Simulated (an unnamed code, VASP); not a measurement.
## One calculation of MgO, two programs

The input INCAR:

```
SYSTEM = MgO
ALGO = Normal ; EDIFF = 1E-7
EDIFFG = -0.005 ; ENCUT = 840
GGA = PE ; GGA_COMPAT = .False.
IBRION = 2 ; ISIF = 3
ISMEAR = -1 ; LASPH = .True.
LCHARG = .False. ; LREAL = .False.
LWAVE = .False. ; NELM = 120
NELMIN = 4 ; NSW = 60
PREC = Accurate ; SIGMA = 0.08
```

KPOINTS

```
k-points
0
Gamma
  15 15 15
  0 0 0
```

POSCAR

```
MgO
1.0
    2.7810396356      0.0000000000      0.0000000000
    0.0000000000      2.7810396356      0.0000000000
    0.0000000000      0.0000000000      2.7810396356
Mg O
1 1
Direct
    0.0000000000      0.0000000000      0.0000000000
    0.5000000000      0.5000000000      0.5000000000
```

Input for the unnamed code:

```yaml
crystal:
  lattice:
    - [2.7810396356, 0.0, 0.0]
    - [0.0, 2.7810396356, 0.0]
    - [0.0, 0.0, 2.7810396356]
  atoms:
    - { symbol: Mg, position: [0.0, 0.0, 0.0] }
    - { symbol: O, position: [0.5, 0.5, 0.5] }
kpoints:
  mp_grid: { grid: [15, 15, 15] }
scf:
  occupations: { method: fermi_dirac, width: 0.08 }
hamiltonian:
  xc: pbe
  pseudopotentials: { kind: paw }
output:
  forces: true
  stress: true
relax:
  f_tol: 0.005
  max_steps: 40
  cell: {}
```

Alike in both runs: task relaxation of cell and atoms; functional PBE; k mesh 15 × 15 × 15; occupations fermi-dirac, width 0.08 eV; no spin polarisation.

```csv
,VASP,unnamed code
version,VASP 6.6.1,unnamed code
potentials or method,"VASP PAW PBE potentials, release 64 (Mg_sv, O)","PAW with the unnamed code's default frozen-core files, scalar-relativistic"
plane-wave cutoff (eV),840,420
valence electrons in the cell,16,16
```

|  | VASP | unnamed code | unnamed code less VASP |
| --- | --- | --- | --- |
| relaxed volume (Å³/atom) | 9.42 | 9.41 | -0.010 |
| relaxed length of the cell vector where the two differ most in proportion (Å) | 2.661 | 2.660 | -0.0009 |

How long it took:

- unnamed code: 13 s of wall time on 1 thread of an Arm Neoverse V2, started by `dft run input.yaml --threads 1 --pin off --max-ram 2048MiB --backend cpu --events-out ev --progress --plain --runs-dir out`.

Each run was timed once on a shared host, so it is rough. The unnamed code's time covers its whole relaxation, of 8 steps. The unnamed code was a development build.
